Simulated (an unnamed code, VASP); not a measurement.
## B4AsRu in VASP and in the unnamed code

```
CELL_PARAMETERS angstrom
0.00000 3.24937 3.24937
3.24937 0.00000 3.24937
3.24937 3.24937 0.00000
ATOMIC_POSITIONS crystal
B 0.87545 0.37485 0.37485
B 0.37485 0.37485 0.37485
B 0.37485 0.87545 0.37485
B 0.37485 0.37485 0.87545
As 0.00000 0.00000 0.00000
Ru 0.75000 0.75000 0.75000
```

Change from the starting cell: species swapped into the CeYRh4 type (F-43m, No. 216).

Alike in both runs: task relaxation of cell and atoms; functional PBE; k mesh 4 × 4 × 4; occupations gaussian, width 0.1 eV; no spin polarisation.

```csv
,VASP,unnamed code
version,VASP 6.6.1,unnamed code
potentials or method,"VASP PAW PBE potentials, release 64 (B, As, Ru_pv), cutoff 600 eV","scalar-relativistic, plane waves, PAW"
valence electrons in the cell,31,43
```

|  | VASP | unnamed code | unnamed code less VASP |
| --- | --- | --- | --- |
| gap on the k mesh at the Fermi level, each at its own relaxed structure (eV) | none | none | - |
| relaxed volume (Å³/atom) | 9.47 | 9.47 | -0.002 |
| relaxed length of the cell vector where the two differ most in proportion (Å) | 4.316 | 4.315 | -0.0004 |

A gap of «none» marks a metal or a gap that the smearing closes. VASP's potentials hold 31 valence electrons a cell and the unnamed code's 43, so a difference there can come from the potentials and not from the codes.

The k mesh is coarse, so the values compare programs but aren't converged. Noted on VASP's run: the volume moved by over 15 %.

How long it took:

- unnamed code: 34 s of wall time on 1 thread of an Arm Neoverse N1, started by `dft run input.yaml --threads 1 --pin off --max-ram 2048MiB --backend cpu --events-out ev --progress --plain --runs-dir out`.

Each time is that of a single run on a host shared with other jobs, which can slow it. The unnamed code's time covers its whole relaxation, of 10 steps. The unnamed code was a development build. These times show the scale of the cost.
